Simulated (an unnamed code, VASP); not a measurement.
One calculation of InSb, two programs

File POSCAR:

```
InSb
1.0
    0.1392282901      3.2875607869      3.2875607869
    3.2875607869      0.1392282901      3.2875607869
    3.2875607869      3.2875607869      0.1392282901
In Sb
1 1
Direct
    0.0035893820      0.0035893820      0.0035893820
    0.2464106180      0.2464106180      0.2464106180
```

Contents of INCAR.step1:

```
  PREC = Accurate
  ENCUT = 520
  ISMEAR = -1
  SIGMA = 0.02
  LREAL = False
  LASPH = True
  NELM = 60
  NBANDS = 16
  GGA = PE
  ALGO = Normal
  EDIFF = 1E-4
  LWAVE = True
  LCHARG = False
```

The input INCAR.step2:

```
  PREC = Accurate
  ENCUT = 520
  EDIFF = 1E-6
  ISMEAR = -1
  SIGMA = 0.02
  LREAL = False
  LASPH = True
  NELM = 60
  ALGO = Normal
  ISIF = 2
  LWAVE = False
  LCHARG = False
  METAGGA = R2SCAN
  LMIXTAU = True
  NBANDS = 16
  ISTART = 1
```

Contents of KPOINTS:

```
Automatic mesh
0
Gamma
  6 6 6
```

Input for the unnamed code:

```yaml
crystal:
  lattice:
    - [0.1392282901, 3.2875607869, 3.2875607869]
    - [3.2875607869, 0.1392282901, 3.2875607869]
    - [3.2875607869, 3.2875607869, 0.1392282901]
  atoms:
    - { symbol: In, position: [0.003589382, 0.003589382, 0.003589382] }
    - { symbol: Sb, position: [0.246410618, 0.246410618, 0.246410618] }
kpoints:
  mp_grid: { grid: [6, 6, 6] }
  band_path:
    path:
      - [0.0, 0.0, 0.0]
      - [-0.5, -0.5, 0.0]
      - [-0.375, -0.375, 0.25]
      - [-0.375, 0.0, 0.375]
      - [0.0, 0.0, 0.5]
      - [-0.5, -0.25, 0.25]
      - [-0.028158, -0.028158, -0.028158]
    npoints: 1
hamiltonian:
  xc: r2scan
scf:
  occupations: { method: fermi_dirac, width: 0.02 }
  n_extra_bands: 4
output:
  forces: true
  stress: true
  eigenvalues: true
```

Change from the starting cell: epitaxial_111 strain -4.0%.

Alike in both runs: task single point; functional r2SCAN; k mesh 6 × 6 × 6; occupations fermi-dirac, width 0.02 eV; no spin polarisation.

|  | VASP | unnamed code |
| --- | --- | --- |
| version | VASP 6.6.1 | unnamed code |
| potentials or method | VASP PAW PBE potentials, release 64 (In_d, Sb) | plane waves, PAW |
| plane-wave cutoff (eV) | 520 | 500 |
| valence electrons in the cell | 18 | 28 |

|  | VASP | unnamed code | unnamed code less VASP |
| --- | --- | --- | --- |
| pressure (GPa) | 2.8 | 2.8 | 0.00 |
| traceless stress, the component that is largest in VASP (GPa) | -1.40 | -1.40 | +0.004 |

VASP's potentials were made for PBE, not for r2SCAN. VASP's potentials hold 18 valence electrons a cell and the unnamed code's 28, so a difference there can come from the potentials and not from the codes.

Spin-orbit coupling is off throughout.

Cost of the runs:

|  | unnamed code | VASP |
| --- | --- | --- |
| wall time | 4.8 s | not given |
| run on | 2 threads | 1 core |
| processor | AMD EPYC 7R13 (Zen 3) | Intel Xeon Platinum 8259CL (Skylake/Cascade Lake) |
| launch command | `dft run input.yaml --threads 2 --pin off --max-ram 29491MiB --backend cpu --events-out ev --progress --plain --runs-dir out` | `mpirun -np 1 vasp_std > vasp.out` |

Each time is that of a single run on a host shared with other jobs, which can slow it. A time includes anything else that the run computed. The unnamed code was a development build.
